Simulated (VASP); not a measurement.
A run of VASP 6.6.1:

Contents of INCAR:

```
SYSTEM = NiSO
PREC = Accurate
ENCUT = 520
EDIFF = 1E-6
ISMEAR = -1
SIGMA = 0.02
LREAL = .False.
LASPH = .True.
NELM = 100
ALGO = Normal
ISIF = 2
LWAVE = .False.
LCHARG = .True.
LDIPOL = .True.
IDIPOL = 3
DIPOL = 0.5 0.5 0.309
LELF = .True.
LVHAR = .True.
LVACPOTAV = .True.
NBANDS = 18
```

Contents of KPOINTS:

```
Automatic mesh
0
Gamma
  12 12 1
  0 0 0
```

POSCAR

```
NiSO
1.0
    2.8309132681      0.0000000000      0.0000000000
   -1.4154566340      2.4516428060      0.0000000000
    0.0000000000      0.0000000000     29.0965856008
Ni O S
1 1 1
Direct
    0.3333333333      0.6666666667      0.3167192253
    0.6666666667      0.3333333333      0.3493321269
    0.6666666667      0.3333333333      0.2618925780
```

Potentials or basis: VASP PAW LDA potentials, release 64 (Ni, O, S).

Run with:

```console
$ cat potpaw_LDA.64/Ni/POTCAR potpaw_LDA.64/O/POTCAR potpaw_LDA.64/S/POTCAR > POTCAR
$ mpirun -np 1 vasp_std > vasp.out
```

Hardware: 1 thread of Intel(R) Xeon(R) Platinum 8488C (Sapphire Rapids) (shared host).

Task: Estimate the wall time of this run.

Result: It took 120 s on 1 thread of Intel(R) Xeon(R) Platinum 8488C (Sapphire Rapids) (shared host), peak memory 0.3 GiB. Counts: scf iterations 25, k points 19.
